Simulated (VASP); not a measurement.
SiS2: single point with PBEsol

Crystal: SiS2.

```xyz
3
Lattice="3.2811 0.0000 0.0000 -1.6406 2.8415 0.0000 0.0000 0.0000 5.8925" Properties=species:S:1:pos:R:3 pbc="T T T"
Si    0.0000    0.0000    0.0000
S     0.0000    1.8944    1.3134
S     1.6406    0.9472    4.5792
```

```
Program                : VASP 6.6.1
Task                   : single point
Functional             : PBEsol
Potentials or basis    : VASP PAW PBE potentials, release 64 (Si, S)
Cutoff                 : 500 eV
k mesh                 : 6 × 6 × 2
Occupations            : gaussian, width 0.01 eV
Spin                   : no spin polarisation
Dipole correction      : no
Further INCAR settings : ALGO = Normal; EDIFF = 1e-06; NBANDS = 15
```

The pressure is -0.3 GPa, the largest force is 0.033 eV/Å and the band gap on the k mesh is 1.31 eV (least direct gap 1.88 eV).

Forces on the atoms (eV/Å):
```
Si   0.000  0.000  0.000
S    0.000  0.000  0.033
S    0.000  0.000 -0.033
```

Stress tensor (GPa, compression positive):
```
-0.73  0.00  0.00
 0.00 -0.73  0.00
 0.00  0.00  0.56
```

Levels at points of the mesh, in eV from the valence-band top:
```csv
k point,band 6,band 7,band 8,band 9,band 10,band 11
"(0.00, 0.00, 0.00)",-0.40,-0.40,-0.15,3.76,4.45,5.26
"(0.50, 0.00, 0.00)",-3.00,-1.29,-0.57,1.31,4.91,5.49
"(0.00, 0.00, 0.50)",-0.47,-0.42,-0.42,4.24,4.49,5.10
"(0.50, 0.00, 0.50)",-2.27,-1.13,-0.73,1.42,5.07,5.12
```

Run time: 18 s on 1 thread of Intel Xeon 8259CL (shared host), peak memory 0.16 GiB.

Caveat: the k points lie up to 0.53 Å⁻¹ apart; the PAW data sets were made with another functional, which shifts forces and pressure a little; this functional lacks dispersion, which binds the layers, so the pressure and a relaxed spacing across them are unreliable. A k mesh can miss the band edges.
